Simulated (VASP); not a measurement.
## Al32N31 (a cell with a defect): single point with PBEsol

Al32N31 (a cell with a defect):

```
CELL_PARAMETERS angstrom
8.75544 0.00000 0.00000
0.00000 8.75544 0.00000
0.00000 0.00000 8.75544
ATOMIC_POSITIONS crystal
Al 0.00000 0.00021 0.00097
Al 0.00138 0.00159 0.49959
Al 0.00138 0.49883 0.00236
Al 0.00121 0.49989 0.50066
Al 0.49863 0.00161 0.00235
Al 0.49968 0.00144 0.50063
Al 0.49970 0.49989 0.00220
Al 0.48515 0.48538 0.48614
Al 0.24940 0.24959 0.00094
Al 0.24785 0.24805 0.49946
Al 0.24799 0.75106 0.00236
Al 0.24814 0.74984 0.50068
Al 0.75087 0.24820 0.00238
Al 0.74962 0.24834 0.50067
Al 0.74969 0.74987 0.00224
Al 0.76376 0.76397 0.48667
Al 0.24938 0.00016 0.25033
Al 0.24799 0.00162 0.75183
Al 0.24784 0.49870 0.24880
Al 0.24814 0.49991 0.75060
Al 0.75086 0.00159 0.24898
Al 0.74969 0.00148 0.75065
Al 0.74962 0.49991 0.24911
Al 0.76379 0.48591 0.76470
Al 0.99994 0.24957 0.25034
Al 0.00138 0.24817 0.75183
Al 0.00140 0.75106 0.24898
Al 0.00129 0.74987 0.75064
Al 0.49852 0.24805 0.24883
Al 0.49971 0.24835 0.75061
Al 0.49969 0.74985 0.24911
Al 0.48570 0.76400 0.76476
N 0.12487 0.12509 0.12586
N 0.12485 0.12506 0.62574
N 0.12487 0.62497 0.12581
N 0.12485 0.62506 0.62583
N 0.62477 0.12505 0.12583
N 0.62486 0.12503 0.62583
N 0.62486 0.62506 0.12580
N 0.37500 0.37523 0.12585
N 0.37488 0.37507 0.62673
N 0.37507 0.87492 0.12581
N 0.37483 0.87507 0.62472
N 0.87470 0.37527 0.12581
N 0.87484 0.37504 0.62471
N 0.87470 0.87491 0.12587
N 0.87488 0.87508 0.62694
N 0.37502 0.12509 0.37599
N 0.37508 0.12505 0.87567
N 0.37488 0.62598 0.37583
N 0.37483 0.62396 0.87582
N 0.87470 0.12503 0.37603
N 0.87472 0.12511 0.87567
N 0.87486 0.62394 0.37579
N 0.87488 0.62618 0.87585
N 0.12489 0.37523 0.37600
N 0.12486 0.37529 0.87569
N 0.12485 0.87493 0.37605
N 0.12493 0.87492 0.87568
N 0.62576 0.37506 0.37583
N 0.62374 0.37504 0.87583
N 0.62374 0.87502 0.37580
N 0.62598 0.87510 0.87584
```

* Program: VASP 6.6.1
* Task: single point
* Functional: PBEsol
* Potentials or basis: VASP PAW PBE potentials, release 64 (Al, N)
* Cutoff: 520 eV
* k mesh: 1 × 1 × 1, shifted
* Occupations: fermi-dirac, width 0.05 eV
* Spin: collinear spin
* Dipole correction: no
* Charge: 2
* Further INCAR settings: LREAL = Auto; ALGO = Normal; EDIFF = 1e-06; NBANDS = 166; ISYM = 0; NELECT = 249.0

```
Largest force                                         : 0.067 eV/Å
Net moment                                            : 1.00 μB per cell
Site moments                                          : Al +0.00, -0.00, +0.02 (each value once); N +0.00, +0.01, -0.00, +0.02 (each value once) μB
Valence electrons inside the program's atomic spheres : Al 0.81, 0.82 (each value once); N 3.83, 3.84 (each value once)
```

Forces in eV/Å, atoms in the order of the input:
```
Al   0.025  0.022  0.025
Al   0.019  0.018  0.007
Al   0.022  0.004  0.018
Al   0.023  0.026  0.026
Al   0.005  0.018  0.021
Al   0.028  0.014  0.031
Al   0.023  0.028  0.017
Al   0.025  0.020  0.016
Al   0.020  0.021  0.026
Al   0.034  0.036  0.011
Al   0.030  0.021  0.020
Al   0.026  0.014  0.022
Al   0.017  0.028  0.019
Al   0.014  0.024  0.022
Al   0.017  0.022  0.018
Al   0.026  0.021  0.018
Al   0.024  0.026  0.022
Al   0.030  0.019  0.019
Al   0.036  0.009  0.036
Al   0.026  0.021  0.017
Al   0.020  0.021  0.023
Al   0.019  0.018  0.019
Al   0.014  0.022  0.027
Al   0.019  0.016  0.027
Al   0.028  0.027  0.023
Al   0.025  0.034  0.021
Al   0.024  0.023  0.025
Al   0.020  0.025  0.021
Al   0.003  0.036  0.031
Al   0.023  0.024  0.015
Al   0.025  0.011  0.026
Al   0.014  0.023  0.019
N   -0.024 -0.026 -0.028
N   -0.026 -0.025  0.004
N   -0.030  0.006 -0.024
N   -0.025 -0.024 -0.025
N    0.006 -0.025 -0.025
N   -0.024 -0.021 -0.025
N   -0.024 -0.023 -0.020
N   -0.019 -0.026 -0.015
N   -0.046 -0.044  0.019
N   -0.027 -0.026 -0.031
N   -0.021 -0.018 -0.018
N   -0.025 -0.027 -0.028
N   -0.016 -0.024 -0.019
N   -0.020 -0.023 -0.018
N   -0.021 -0.023 -0.024
N   -0.025 -0.018 -0.028
N   -0.029 -0.028 -0.025
N   -0.047  0.017 -0.042
N   -0.019 -0.019 -0.017
N   -0.027 -0.028 -0.026
N   -0.025 -0.019 -0.020
N   -0.021 -0.015 -0.020
N   -0.021 -0.027 -0.023
N   -0.022 -0.026 -0.027
N   -0.035 -0.032 -0.029
N   -0.031 -0.030 -0.030
N   -0.024 -0.023 -0.024
N    0.018 -0.041 -0.043
N   -0.011 -0.020 -0.021
N   -0.017 -0.013 -0.020
N   -0.023 -0.022 -0.018
```

Levels at points of the mesh, in eV from the Fermi level:
Spin up:
| k point | band 121 | band 122 | band 123 | band 124 | band 125 | band 126 | band 127 | band 128 | band 129 | band 130 |
| --- | --- | --- | --- | --- | --- | --- | --- | --- | --- | --- |
| (0.25, 0.25, 0.25) | -1.32 | -1.31 | -1.20 | -1.20 | -0.42 | 2.69 | 2.88 | 2.88 | 3.07 | 3.36 |
Spin down:
| k point | band 120 | band 121 | band 122 | band 123 | band 124 | band 125 | band 126 | band 127 | band 128 | band 129 |
| --- | --- | --- | --- | --- | --- | --- | --- | --- | --- | --- |
| (0.25, 0.25, 0.25) | -1.31 | -1.31 | -1.30 | -1.19 | -1.19 | 0.42 | 2.83 | 3.01 | 3.01 | 3.31 |

Wall time 25 min on 1 thread of Oxide Virtual Turin-like Processor, with other jobs on the host, peak memory 1.2 GiB.

Caveat: the cell carries a net charge on a neutralising background, which shifts energy and pressure; the cell is charged against a uniform background, so pressure and absolute levels hang on convention; the PAW data sets were made with another functional, which shifts forces and pressure a little.
